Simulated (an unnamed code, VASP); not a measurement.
# ScB4: VASP beside the unnamed code

Contents of INCAR:

```
SYSTEM = ScB4
ALGO = Normal ; EDIFF = 1E-6
ENCUT = 520 ; GGA = PE
ISIF = 2 ; ISMEAR = 0
ISPIN = 2 ; LASPH = .True.
LCHARG = .True. ; LELF = .True.
LMAXMIX = 4 ; LORBIT = 11
LREAL = .False. ; LVHAR = .True.
LWAVE = .False. ; MAGMOM = 1 1 0 0 0 0 0 0 0 0
NBANDS = 38 ; NELM = 150
PREC = Accurate ; SIGMA = 0.1
```

The input KPOINTS:

```
k-points
0
Gamma
  3 3 4
  0 0 0
```

The input POSCAR:

```
ScB4
1.0
    6.0663799675      0.0000000000      0.0000000000
   -3.0331899838      5.2536391609      0.0000000000
    0.0000000000      0.0000000000      4.2129580709
Sc B
2 8
Direct
    0.3333333333      0.6666666667      0.0000000000
    0.6666666667      0.3333333333      0.0000000000
    0.4255992635      0.8511985270      0.5000000000
    0.1488014730      0.5744007365      0.5000000000
    0.4255992635      0.5744007365      0.5000000000
    0.5744007365      0.1488014730      0.5000000000
    0.8511985270      0.4255992635      0.5000000000
    0.5744007365      0.4255992635      0.5000000000
    0.0000000000      0.0000000000      0.2048302800
    0.0000000000      0.0000000000      0.7951697200
```

Input for the unnamed code:

```yaml
crystal:
  lattice:
    - [6.0663799675, 0.0, 0.0]
    - [-3.0331899838, 5.2536391609, 0.0]
    - [0.0, 0.0, 4.2129580709]
  atoms:
    - { symbol: Sc, position: [0.3333333333, 0.6666666667, 0.0], spin: 1.0 }
    - { symbol: Sc, position: [0.6666666667, 0.3333333333, 0.0], spin: 1.0 }
    - { symbol: B, position: [0.4255992635, 0.851198527, 0.5] }
    - { symbol: B, position: [0.148801473, 0.5744007365, 0.5] }
    - { symbol: B, position: [0.4255992635, 0.5744007365, 0.5] }
    - { symbol: B, position: [0.5744007365, 0.148801473, 0.5] }
    - { symbol: B, position: [0.851198527, 0.4255992635, 0.5] }
    - { symbol: B, position: [0.5744007365, 0.4255992635, 0.5] }
    - { symbol: B, position: [0.0, 0.0, 0.20483028] }
    - { symbol: B, position: [0.0, 0.0, 0.79516972] }
basis:
  ecutwfc: 420
kpoints:
  mp_grid: { grid: [3, 3, 4] }
hamiltonian:
  xc: pbe
scf:
  occupations: { method: gaussian, width: 0.1 }
  lower_state_search: "off"
output:
  forces: true
  stress: true
  eigenvalues: true
  populations: true
magnetization:
  spin_polarized: true
```

Alike in both runs: task single point; functional PBE; k mesh 3 × 3 × 4; occupations gaussian, width 0.1 eV; collinear spin.

```csv
,VASP,unnamed code
version,VASP 6.6.1,unnamed code
potentials or method,"VASP PAW PBE potentials, release 64 (Sc_sv, B)","scalar-relativistic, plane waves, PAW"
plane-wave cutoff (eV),520,420
valence electrons in the cell,46,46
```

```csv
,VASP,unnamed code,unnamed code less VASP
gap on the k mesh at the Fermi level (eV),none,none,-
pressure (GPa),0.2,0.0,-0.13
"traceless stress, the component that is largest in VASP (GPa)",0.26,0.02,-0.240
rms of the force components (eV/Å),0.032,0.021,-0.0113
net moment per atom (μB),0.00,0.00,0.000
```

Atom by atom the forces differ by 0.011 eV/Å (rms over components). A gap of «none» marks a metal or a gap that the smearing closes. The unnamed code's warnings: seeded moment not kept.

The k mesh is coarse, so the values compare programs but aren't converged.

How long it took:

|  | VASP | unnamed code |
| --- | --- | --- |
| wall time | not given | 21 s |
| run on | 1 core | 1 thread |
| processor | virtual AMD Turin | Intel Xeon at 2.5 GHz (Skylake/Cascade Lake) |
| launch command | `mpirun -np 1 vasp_std > vasp.out` | `dft run input.yaml --threads 1 --pin off --max-ram 2560MiB --backend cpu --events-out ev --progress --plain --runs-dir out` |

Each time is that of a single run on a shared host, so it is rough. A run may also have computed things that aren't shown. The unnamed code was a development build. These times show the scale of the cost.
